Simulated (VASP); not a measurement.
SiMo3, 8 atoms in the cell. The structure is orthorhombic, space group Pmm2 (No. 25). The conventional cell has a = 4.862 Å, b = 4.862 Å, c = 4.862 Å, α = 90.00°, β = 90.00°, γ = 90.00°. Within 3.3 Å of Si (site symmetry mm2) lie 12 Mo at 2.53 to 2.91 Å. Within 3.6 Å of Si (site symmetry mm2) lie 12 Mo at 2.72 Å. Mo (site symmetry m) has 10 Mo at 2.43 to 2.98 Å and 4 Si at 2.53 to 2.91 Å within 3.2 Å. Mo (site symmetry m) has 10 Mo at 2.43 to 2.98 Å and 4 Si at 2.72 to 2.73 Å within 3.2 Å. Mo (site symmetry mm2) has 10 Mo at 2.43 to 2.98 Å and 4 Si at 2.72 to 2.82 Å within 3.2 Å. Mo (site symmetry mm2) has 10 Mo at 2.43 to 2.98 Å and 4 Si at 2.63 to 2.72 Å within 3.2 Å.  This cell differs from its parent crystal: atom 1 (Si) moved +0.210 Å along Cartesian [0 0 1].

```yaml
Program: VASP 6.6.1
Task: single point
Functional: PBEsol
Potentials_or_basis: VASP PAW PBE potentials, release 64 (Si, Mo_sv)
Cutoff: 520 eV
k_mesh: 8 × 8 × 8
Occupations: gaussian, width 0.15 eV
Spin: no spin polarisation
Dipole_correction: no
Further_INCAR_settings: ALGO = Fast; EDIFF = 1e-07; NBANDS = 56
```

Potentials or basis: VASP PAW PBE potentials, release 64 (Si, Mo_sv).

The run is started by

```sh
$ cat potpaw_PBE.64/Si/POTCAR potpaw_PBE.64/Mo_sv/POTCAR > POTCAR
$ mpirun -np 1 vasp_std > vasp.out
```

Hardware: 1 thread of Intel(R) Xeon(R) Platinum 8488C (Sapphire Rapids), with other jobs on the host.

**Question.** Estimate the wall time of this run.

**Answer.** Run time: 12 min on 1 thread of Intel(R) Xeon(R) Platinum 8488C (Sapphire Rapids) (shared host), peak memory 0.61 GiB. Counts: scf iterations 19, k points 125.
